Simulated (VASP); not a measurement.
Runs of VASP 6.6.1 on WSe2. The structure is that of space group P-6m2 (No. 187), or close to it. The cells are those of the table. 

| cell | gap on the mesh (eV) | largest force (eV/Å) |
| --- | --- | --- |
| a = 3.215, b = 3.215, c = 31.238 Å, angles 90.0, 90.0, 120.0°, 3 atoms | 1.58 | 0.43 |
| a = 3.281, b = 3.281, c = 31.238 Å, angles 90.0, 90.0, 120.0°, 3 atoms | (b) | 0.40 |
| a = 3.182, b = 3.182, c = 31.238 Å, angles 90.0, 90.0, 120.0°, 3 atoms | 1.53 | (c) |
| a = 3.248, b = 3.248, c = 31.238 Å, angles 90.0, 90.0, 120.0°, 3 atoms | 1.64 | 0.41 |
| a = 3.314, b = 3.314, c = 31.238 Å, angles 90.0, 90.0, 120.0°, 3 atoms | 1.53 | (a) |

Alike in all rows: task single point; level PBE; potentials or basis VASP PAW PBE potentials, release 64 (W_sv, Se); no spin polarisation; k mesh 12 × 12 × 1; cutoff (eV) 520; smearing fermi-dirac 0.02 eV.

Q: Fill in the values left out.

A: (a) 0.39; (b) 1.66; (c) 0.44.

Caveats: spin-orbit coupling is left out, which moves the levels of the heavy elements.

A k mesh can miss the band edges, and the runs leave out spin-orbit coupling on Se, W.

Timing: 5 timed runs behind this (PBE single point; inputs of 3 atoms) took 2.9 to 5.7 min of wall time each (median 3.9 min), on one MPI rank of Intel Xeon Platinum 8259CL (Skylake/Cascade Lake). Launch command: `mpirun -np 1 vasp_std > vasp.out`. The hosts were shared with other jobs.
